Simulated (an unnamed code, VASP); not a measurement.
# Two plane-wave programs on Te2Mo

```
Te Mo
1.0
     6.20078    0.00000    0.00000
     0.00000    3.39818    0.00000
    -0.92747    0.00000   13.54535
Te Mo
8 4
Cartesian
  5.2910 2.5486 8.1882
  -0.0177 0.8495 5.3572
  4.8097 0.8495 11.5325
  0.4637 2.5486 2.0128
  1.7192 2.5486 12.1299
  3.5541 0.8495 1.4155
  2.1468 0.8495 8.7828
  3.1265 2.5486 4.7625
  4.1436 2.5486 13.4451
  1.1297 0.8495 0.1002
  3.7707 0.8495 6.6833
  1.5026 2.5486 6.8621
```

Alike in both runs: task single point; functional RPBE; dispersion D3(BJ); k mesh 4 × 8 × 2; occupations fermi-dirac, width 0.05 eV; no spin polarisation.

|  | VASP | unnamed code |
| --- | --- | --- |
| version | VASP 6.6.1 | unnamed code |
| potentials or method | VASP PAW PBE potentials, release 64 (Te, Mo_sv) | unnamed-code PAW |
| plane-wave cutoff (eV) | 520 | 420 |
| valence electrons in the cell | 104 | 184 |

The unnamed code gave:

* gap on the k mesh at the Fermi level (eV): none
* pressure (GPa): -12.7
* traceless stress, the component that is largest in VASP (GPa): 3.38
* rms of the force components (eV/Å): 0.200

Question: Which values does VASP return?

Answer: gap on the k mesh at the Fermi level (eV): none; pressure (GPa): -12.8; traceless stress, the component that is largest in VASP (GPa): 3.37; rms of the force components (eV/Å): 0.200.

VASP's potentials were made for PBE, not for RPBE. Atom by atom the forces differ by 0.006 eV/Å (rms over components). A gap of «none» marks a metal or a gap that the smearing closes. VASP's potentials hold 104 valence electrons a cell and the unnamed code's 184, so a difference there can come from the potentials and not from the codes.

Neither program's run includes spin-orbit coupling.

Cost of the runs:

- unnamed code: 32 s of wall time on 2 threads of an Arm Neoverse V1, started by `dft run input.yaml --threads 2 --pin off --max-ram 5120MiB --backend cpu --events-out ev --progress --plain --runs-dir out`.

Each run was timed once on a host shared with other jobs, which can slow it. A run may also have computed things that aren't shown. The unnamed code was a development build.
